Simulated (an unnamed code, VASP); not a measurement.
# InSb: VASP beside the unnamed code

```
CELL_PARAMETERS angstrom
4.64532 0.00000 0.00000
-2.32266 4.02297 0.00000
0.00000 0.00000 19.04912
ATOMIC_POSITIONS crystal
In 0.33333 0.66667 0.27689
In 0.66667 0.33333 0.54329
Sb 0.66667 0.33333 0.23623
Sb 0.00000 0.00000 0.50262
```

Alike in both runs: task single point; functional PBE; dispersion D3(BJ); k mesh 6 × 6 × 1; occupations gaussian, width 0.05 eV; no spin polarisation.

|  | VASP | unnamed code |
| --- | --- | --- |
| version | VASP 6.6.1 | unnamed code |
| potentials or method | VASP PAW PBE potentials, release 64 (In_d, Sb), cutoff 400 eV | scalar-relativistic, plane waves, PAW |
| valence electrons in the cell | 36 | 56 |

The unnamed code gave:

| Quantity | Value |
| --- | --- |
| gap on the k mesh at the Fermi level (eV) | 0.20 |
| least direct gap on the mesh (eV) | 0.20 |
| rms of the force components (eV/Å) | 0.047 |

Q: What did VASP give for the same quantities?

A: gap on the k mesh at the Fermi level (eV): 0.19; least direct gap on the mesh (eV): 0.19; rms of the force components (eV/Å): 0.048.

VASP's potentials hold 36 valence electrons a cell and the unnamed code's 56, so a difference there can come from the potentials and not from the codes.

Neither program's run includes spin-orbit coupling.

How long it took:

- unnamed code: 4.9 s of wall time on 1 thread of an Intel Xeon Platinum 8559C (Emerald Rapids), started by `dft run input.yaml --threads 1 --pin off --max-ram 3072MiB --backend cpu --events-out ev --progress --plain --runs-dir out`.

Each run was timed once on a shared host, so it is rough. A run may also have computed things that aren't shown. The unnamed code was a development build. These times show the scale of the cost.
